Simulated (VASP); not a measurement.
# Pt (Fm-3m) in VASP: further runs

Runs on Pt. Level: PBE. Tasks: single point.

Program: VASP 6.6.1. These are calculated values, not measurements. Logs are shortened: lines on timing, memory, paths and dates and some standing lists are left out, and cuts for length are marked.

### 1 The cell of the first run

The structure is cubic, space group Fm-3m (No. 225). Conventional cell: a = 3.970 Å, b = 3.970 Å, c = 3.970 Å, α = 90.00°, β = 90.00°, γ = 90.00°. Within 3.7 Å of Pt (site symmetry m-3m) lie 12 Pt at 2.81 Å.

### 2 Single point, PBE

Input file INCAR:

```
ALGO     = Normal         # electronic algorithm
EDIFF    = 1E-6           # SCF threshold, eV
ENCUT    = 500            # plane-wave cutoff, eV
GGA      = PE             # functional
GGA_COMPAT= F            
ISIF     = 2              # what is computed and relaxed
ISMEAR   = 0              # smearing method
LASPH    = T              # aspherical terms in the spheres
LCHARG   = F              # write CHGCAR
LREAL    = F              # projectors in reciprocal space
LWAVE    = F              # write WAVECAR
NBANDS   = 11             # bands
NELM     = 120            # most SCF steps
PREC     = Accurate       # precision mode
SIGMA    = 0.1            # smearing width, eV
```

Input file KPOINTS:

```
k-points
0
Gamma
  18 18 18
```

Input file POSCAR:

```
Pt
1.0
    0.0000000000      1.9848942441      1.9848942441
    1.9848942441      0.0000000000      1.9848942441
    1.9848942441      1.9848942441      0.0000000000
Pt
1
Direct
    0.0000000000      0.0000000000      0.0000000000
```

Potentials or basis: VASP PAW PBE potentials, release 64 (Pt).

Started as:

```
$ cat potpaw_PBE.64/Pt/POTCAR > POTCAR
$ mpirun -np 1 vasp_std > vasp.out
```

OUTCAR:

```text
EDIFF = 1E-6
   ENCUT = 500
   GGA = PE
   ISIF = 2
   ISMEAR = 0
   LASPH = T
   LREAL = F
   NELM = 120
   PREC = Accurate

 ion  position               nearest neighbor table
   1  0.000  0.000  0.000-

  LATTYP: Found a face centered cubic cell.
 ALAT       =     3.9697884882

  Lattice vectors:

 A1 = (   0.0000000000,   1.9848942441,   1.9848942441)
 A2 = (   1.9848942441,   0.0000000000,   1.9848942441)
 A3 = (   1.9848942441,   1.9848942441,   0.0000000000)

Analysis of symmetry for initial positions (statically):
=====================================================================
 Subroutine PRICEL returns:
 Original cell was already a primitive cell.

 Routine SETGRP: Setting up the symmetry group for a
 face centered cubic supercell.

 Subroutine GETGRP returns: Found 48 space group operations
 (whereof 48 operations were pure point group operations)
 out of a pool of 48 trial point group operations.

The static configuration has the point symmetry O_h .

Analysis of symmetry for dynamics (positions and initial velocities):
=====================================================================
 Subroutine PRICEL returns:
 Original cell was already a primitive cell.

 Routine SETGRP: Setting up the symmetry group for a
 face centered cubic supercell.

 Subroutine GETGRP returns: Found 48 space group operations
 (whereof 48 operations were pure point group operations)
 out of a pool of 48 trial point group operations.

The dynamic configuration has the point symmetry O_h .

 Subroutine INISYM returns: Found 48 space group operations
 (whereof 48 operations are pure point group operations),
 and found     1 'primitive' translations

----------------------------------------------------------------------------------------

                                     Primitive cell

  volume of cell :      15.6402

  direct lattice vectors                    reciprocal lattice vectors
     0.000000000  1.984894244  1.984894244    -0.251902590  0.251902590  0.251902590
     1.984894244  0.000000000  1.984894244     0.251902590 -0.251902590  0.251902590
     1.984894244  1.984894244  0.000000000     0.251902590  0.251902590 -0.251902590

  length of vectors
     2.807064360  2.807064360  2.807064360     0.436308084  0.436308084  0.436308084

  position of ions in fractional coordinates (direct lattice)
     0.000000000  0.000000000  0.000000000

  ion indices of the primitive-cell ions
   primitive index   ion index
                 1           1

----------------------------------------------------------------------------------------

 KPOINTS: k-points

Automatic generation of k-mesh.
 Grid dimensions read from file:
 generate k-points for:   18   18   18

 Generating k-lattice:

  Cartesian coordinates                     Fractional coordinates (reciprocal lattice)
    -0.013994588  0.013994588  0.013994588     0.055555556  0.000000000  0.000000000
     0.013994588 -0.013994588  0.013994588     0.000000000  0.055555556  0.000000000
     0.013994588  0.013994588 -0.013994588     0.000000000  0.000000000  0.055555556

  Length of vectors
     0.024239338  0.024239338  0.024239338

  Shift w.r.t. Gamma in fractional coordinates (k-lattice)
     0.000000000  0.000000000  0.000000000

 Subroutine IBZKPT returns following result:
 ===========================================

 Found    195 irreducible k-points:

 Following reciprocal coordinates:
            Coordinates               Weight
  0.000000  0.000000  0.000000      1.000000
  0.055556  0.000000  0.000000      8.000000
  0.111111  0.000000  0.000000      8.000000
  0.166667  0.000000  0.000000      8.000000
  0.222222  0.000000  0.000000      8.000000
  0.277778  0.000000  0.000000      8.000000
[... 16 lines left out ...]
 -0.277778  0.055556  0.000000     24.000000
 -0.222222  0.055556  0.000000     24.000000
 [... further k-points ...]
   k-points           NKPTS =    195   k-points in BZ     NKDIM =    195   number of bands    NBANDS=     11
   number of dos      NEDOS =    301   number of ions     NIONS =      1
   total plane-waves  NPLWV =   8000
   dimension x,y,z NGX =    20 NGY =   20 NGZ =   20
   dimension x,y,z NGXF=    40 NGYF=   40 NGZF=   40
   ions per type =               1
   NGX,Y,Z   is equivalent  to a cutoff of  11.84, 11.84, 11.84 a.u.
   NGXF,Y,Z  is equivalent  to a cutoff of  23.69, 23.69, 23.69 a.u.
 SYSTEM =  unknown system
   PREC   = accura    normal or accurate (medium, high low for compatibility)
   ISTART =      0    job   : 0-new  1-cont  2-samecut
   ICHARG =      2    charge: 1-file 2-atom 10-const
   ISPIN  =      1    spin polarized calculation?
   LNONCOLLINEAR =      F non collinear calculations
   LSORBIT =      F    spin-orbit coupling
   LASPH  =      T    aspherical Exc in radial PAW
   ENCUT  =  500.0 eV  36.75 Ry    6.06 a.u.   5.12  5.12  5.12*2*pi/ulx,y,z
   NELM   =    120;   NELMIN=  2; NELMDL= -5     # of ELM steps
   EDIFF  = 0.1E-05   stopping-criterion for ELM
   LREAL  =      F    real-space projection
   EDIFFG = 0.1E-04   stopping-criterion for IOM
   NSW    =      0    number of steps for IOM
   IBRION =     -1    ionic relax: 0-MD 1-quasi-New 2-CG
   NFREE  =      0    steps in history (QN), initial steepest desc. (CG)
   ISIF   =      2    stress and relaxation
   ISYM   =      2    0-nonsym 1-usesym 2-fastsym
   POTIM  = 0.5000    time-step for ionic-motion
   TEBEG  =    0.0;   TEEND  =   0.0 temperature during run
   PSTRESS=    0.0 pullay stress
   NELECT =      10.0000    total number of electrons
   NUPDOWN=      -1.0000    fix difference up-down
   EMIN   =  10.00;   EMAX   =-10.00  energy-range for DOS
   EFERMI =   0.00;   METHOD = LEGACY
   ISMEAR =     0;   SIGMA  =   0.10  broadening in eV -4-tet -1-fermi 0-gaus
   EFERMI_NEDOS =   21; number of points for ismear=-14 and -15
   IALGO  =     38    algorithm
   IMIX   =      4    mixing-type and parameters
     AMIX     =   0.40;   BMIX     =  1.00
     AMIX_MAG =   1.60;   BMIX_MAG =  1.00
  volume/ion in A,a.u.               =      15.64       105.55
  Fermi-wavevector in a.u.,A,eV,Ry     =   1.410352  2.665178 27.063243  1.989092
  Thomas-Fermi vector in A             =   2.532314
   LORBIT       =      0    0 simple, 1 ext, 2 COOP (PROOUT), +10 PAW based schemes
   GGA     = PE    functional components
   LHFCALC =     F    Hartree Fock is set to
   AEXX    =    0.0000 exact exchange contribution
   IVDW    =     0    specifies the selected vdW correction
   LEPSILON=     F    determine dielectric tensor
   LRPA    =     F    only Hartree local field effects (RPA)
 non-spin polarized calculation
 Gauss-broadening in eV      SIGMA  =   0.10
  energy-cutoff  :      500.00
  volume of cell :       15.64
 maximum number of plane-waves:       411
   NGX = 11   NGY = 11   NGZ = 11

 number of electron      10.0000002 magnetization

 Free energy of the ion-electron system (eV)
  ---------------------------------------------------
  ext. energy  EPLUGINS =         0.00000000
  ---------------------------------------------------
  free energy    TOTEN  =        -6.09997148 eV

  energy without entropy =       -6.08870062  energy(sigma->0) =       -6.09433605

 E-fermi :  10.5780     XC(G=0): -13.2730

 val. band max:       10.5776806556   @ k =  -0.3333   0.3889   0.1111
 cond. band min:      10.5886356408   @ k =   0.4444   0.1111   0.0000
 fundamental gap:      0.0109549851
 Fermi energy:        10.5780078192

 k-point     1 :       0.0000    0.0000    0.0000
  band No.  band energies     occupation
      1       0.7654      2.00000
      2       7.0067      2.00000
      3       7.0067      2.00000
      4       7.0067      2.00000
      5       9.0353      2.00000
      6       9.0353      2.00000
      7      25.3133      0.00000
      8      30.0740      0.00000
      9      30.0740      0.00000
     10      30.0740      0.00000
     11      35.2870      0.00000

 k-point     2 :       0.0556    0.0000    0.0000
  band No.  band energies     occupation
      1       0.8856      2.00000
      2       6.9544      2.00000
      3       7.0540      2.00000
      4       7.0540      2.00000
      5       9.0093      2.00000
      6       9.0093      2.00000
      7      25.4958      0.00000
      8      29.4078      0.00000
      9      30.2538      0.00000
     10      30.2538      0.00000
     11      36.0017      0.00000

 k-point     3 :       0.1111    0.0000    0.0000
  band No.  band energies     occupation
      1       1.2356      2.00000
      2       6.8199      2.00000
      3       7.1777      2.00000
      4       7.1777      2.00000
      5       8.9540      2.00000
      6       8.9540      2.00000
      7      25.9889      0.00000
      8      28.0070      0.00000
      9      30.7756      0.00000
     10      30.7756      0.00000
     11      36.6306      0.00000

 k-point     4 :       0.1667    0.0000    0.0000
  band No.  band energies     occupation
      1       1.7789      2.00000
      2       6.6692      2.00000
      3       7.3169      2.00000
      4       7.3169      2.00000
      5       8.9408      2.00000
      6       8.9408      2.00000
      7      26.3194      0.00000
      8      26.6750      0.00000
      9      31.5800      0.00000
     10      31.5800      0.00000
     11      35.0424      0.00000
[... 239 lines left out ...]
 k-point    22 :      -0.3333    0.0556    0.0000
  band No.  band energies     occupation
      1       3.6113      2.00000
      2       7.1021      2.00000
      3       7.2087      2.00000
      4       7.6209      2.00000
      5       9.6910      2.00000
      6      10.3918      1.99155
      7      19.9838      0.00000
      8      25.9009      0.00000
      9      29.8601      0.00000
     10      31.8064      0.00000
     11      35.0475      0.00000

 k-point    23 :      -0.2778    0.0556    0.0000
  band No.  band energies     occupation
      1       3.3083      2.00000
      2       6.8523      2.00000
      3       7.2772      2.00000
      4       7.3458      2.00000
      5       9.2271      2.00000
      6       9.9145      2.00000
      7      22.0726      0.00000
      8      26.5620      0.00000
      9      30.7278      0.00000
     10      33.5173      0.00000
     11      33.5289      0.00000

 k-point    24 :      -0.2222    0.0556    0.0000
  band No.  band energies     occupation
      1       2.7526      2.00000
      2       6.5459      2.00000
      3       7.3793      2.00000
      4       7.4428      2.00000
      5       8.8600      2.00000
      6       9.4986      2.00000
      7      24.0582      0.00000
      8      27.0466      0.00000
      9      31.2622      0.00000
     10      32.7760      0.00000
     11      33.9795      0.00000

 [... further k-points ...]

------------------------ aborting loop because EDIFF is reached ----------------------------------------

  FORCE on cell =-STRESS in cart. coord.  units (eV):
  Direction    XX          YY          ZZ          XY          YZ          ZX
  --------------------------------------------------------------------------------------
  -------------------------------------------------------------------------------------
  Total       -0.0403311     -0.0403311     -0.0403311     -0.0000000      0.0000000     -0.0000000
  in kB       -4.1315028     -4.1315028     -4.1315028     -0.0000000      0.0000000     -0.0000000
  external PRESSURE =      -4.1315028 kB  Pullay stress =       0.0000000 kB

 VOLUME and BASIS-vectors are now :
 -----------------------------------------------------------------------------
  energy-cutoff  :      500.00
  volume of cell :       15.64
      direct lattice vectors                 reciprocal lattice vectors
     0.000000000  1.984894244  1.984894244    -0.251902590  0.251902590  0.251902590
     1.984894244  0.000000000  1.984894244     0.251902590 -0.251902590  0.251902590
     1.984894244  1.984894244  0.000000000     0.251902590  0.251902590 -0.251902590

 POSITION                                       TOTAL-FORCE (eV/Angst)
 -----------------------------------------------------------------------------------
      0.00000      0.00000      0.00000         0.000000      0.000000     -0.000000
 -----------------------------------------------------------------------------------
    total drift:                                0.000000      0.000000     -0.000000

  FREE ENERGIE OF THE ION-ELECTRON SYSTEM (eV)
  ---------------------------------------------------
  free  energy   TOTEN  =        -6.0999714822 eV

  energy  without entropy=       -6.0887006155  energy(sigma->0) =       -6.09433605
```

Wall time 14 s (1 thread of Intel Xeon 8481C, shared host); peak memory 0.15 GiB.

What came out:

| Property | Result |
| --- | --- |
| Free energy | -6.1000 eV |
| Pressure | -0.4 GPa |
| Band gap on the k mesh | zero (bands 5 and 6 overlap by 2.09 eV) |

Caveat: spin-orbit coupling is left out, which moves the levels of the heavy elements.

### 3 Single point, PBE

This run uses another cell than the first one, of 15.61 Å³/atom.

Input file INCAR:

```
SYSTEM = Pt
ALGO = Normal
EDIFF = 1E-6
ENCUT = 500
GGA = PE
GGA_COMPAT = .FALSE.
ISIF = 2
ISMEAR = 0
LASPH = .TRUE.
LCHARG = .FALSE.
LREAL = .FALSE.
LWAVE = .FALSE.
NBANDS = 11
NELM = 120
PREC = Accurate
SIGMA = 0.1
```

Input file KPOINTS:

```
k-points
0
G
  8 8 8
  0 0 0
```

Input file POSCAR:

```
Pt
1.0
    0.0000000000      1.9834730198      1.9834730198
    1.9834730198      0.0000000000      1.9834730198
    1.9834730198      1.9834730198      0.0000000000
Pt
1
Direct
    0.0000000000      0.0000000000      0.0000000000
```

Potentials or basis: VASP PAW PBE potentials, release 64 (Pt).

Started as:

```
$ cat potpaw_PBE.64/Pt/POTCAR > POTCAR
$ mpirun -np 1 vasp_std > vasp.out
```

Wall time 4.1 s (1 thread of Intel Xeon 8481C, shared host); peak memory 0.13 GiB.

Results (log left out):

* Free energy: -6.0866 eV
* Pressure: -0.6 GPa
* Band gap on the k mesh: zero (bands 5 and 6 overlap by 2.10 eV)

Levels at points of the mesh, in eV from the Fermi level:
```csv
k point,band 2,band 3,band 4,band 5,band 6,band 7,band 8,band 9
"(0.00, 0.00, 0.00)",-3.54,-3.54,-3.54,-1.51,-1.51,14.81,19.58,19.58
"(0.50, 0.00, 0.00)",-3.60,-3.60,-0.26,0.07,0.07,5.63,14.37,18.81
"(0.50, 0.50, 0.00)",-6.22,0.03,0.49,0.49,1.92,8.57,11.36,11.36
```

Caveat: spin-orbit coupling is left out, which moves the levels of the heavy elements.

The gap in the log of VASP goes by the Fermi energy; the results here count the filled bands.